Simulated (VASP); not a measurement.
A run of VASP 6.6.1 is set up as follows.

Contents of INCAR:

```
SYSTEM = NaH
PREC = Accurate
ENCUT = 520
EDIFF = 1E-6
ISMEAR = 0
SIGMA = 0.05
LREAL = .FALSE.
LASPH = .TRUE.
NELM = 80
ALGO = Normal
ISIF = 2
LWAVE = .FALSE.
LCHARG = .TRUE.
GGA = CA
LELF = .TRUE.
LVHAR = .TRUE.
NBANDS = 11
```

Contents of KPOINTS:

```
regular mesh
0
G
  12 12 12
  0 0 0
```

The input POSCAR:

```
NaH
1.0
    2.9662700307      0.1853918769      0.1853918769
    0.1853918769      2.9662700307      0.1853918769
    0.1853918769      0.1853918769      2.9662700307
Na H
1 1
Direct
    0.0000000000      0.0000000000      0.0000000000
    0.5000000000      0.5000000000      0.5000000000
```

Potentials or basis: VASP PAW LDA potentials, release 64 (Na_pv, H).

Launch:

```console
$ cat potpaw_LDA.64/Na_pv/POTCAR potpaw_LDA.64/H/POTCAR > POTCAR
$ mpirun -np 1 vasp_std > vasp.out
```

Task: Estimate the band gap on the k mesh.

Result: 0.99 eV (least direct gap 4.19 eV).

Task: Estimate the pressure.

Result: -1.6 GPa.

Stress tensor (GPa, compression positive):
```
-1.59  1.25  1.25
 1.25 -1.59  1.25
 1.25  1.25 -1.59
```

 A k mesh can miss the band edges.

Timing: the LDA single point behind this (2 atoms in its input) took 23 s of wall time on one MPI rank of Intel Xeon Platinum 8259CL (Skylake/Cascade Lake). The host was shared with other jobs.
